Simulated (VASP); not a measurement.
Set up this calculation in VASP 6.6.1, as the native input.

- Task: single point
- Functional: PBE
- Potentials or basis: VASP PAW PBE potentials, release 64 (Co, Si)
- Cutoff: 520 eV
- k mesh: 18 × 18 × 18
- Occupations: gaussian, width 0.15 eV
- Spin: no spin polarisation
- Dipole correction: no
- Further INCAR settings: ALGO = Normal; EDIFF = 1e-06; NBANDS = 16

The structure of CoSi2 lies in POSCAR:

```
CoSi2
1.0
    0.0000000000      2.5219192086      3.0263030503
    2.5219192086      0.0000000000      3.0263030503
    2.5219192086      2.5219192086      0.0000000000
Co Si
1 2
Direct
    0.0000000000      0.0000000000      0.0000000000
    0.2500000000      0.2500000000      0.2500000000
    0.7500000000      0.7500000000      0.7500000000
```

This cell differs from its parent crystal: ratio of the length along z to the lengths across it x 1.2, volume and fractional coordinates fixed.

These files were run (other wordings do the same):

INCAR

```
SYSTEM = CoSi2
ALGO = Normal ; EDIFF = 1E-6
ENCUT = 520 ; GGA = PE
ISIF = 2 ; ISMEAR = 0
LASPH = .TRUE. ; LCHARG = .FALSE.
LREAL = .FALSE. ; LWAVE = .FALSE.
NBANDS = 16 ; NELM = 80
PREC = Accurate ; SIGMA = 0.15
```

KPOINTS

```
k-points
0
G
  18 18 18
  0 0 0
```

Potentials or basis: VASP PAW PBE potentials, release 64 (Co, Si).

The run is started by

```console
$ cat potpaw_PBE.64/Co/POTCAR potpaw_PBE.64/Si/POTCAR > POTCAR
$ mpirun -np 1 vasp_std > vasp.out
```

Results of the run:

```yaml
Pressure: 1.5 GPa
Band_gap_on_the_k_mesh: zero (an odd number of electrons rules out a gap without spin polarisation)
```

Caveat: the run has no spin polarisation.

Run time: 6.5 min on 1 thread of Intel(R) Xeon(R) Platinum 8375C CPU @ 2.90GHz (Ice Lake) (shared host), peak memory 0.4 GiB.
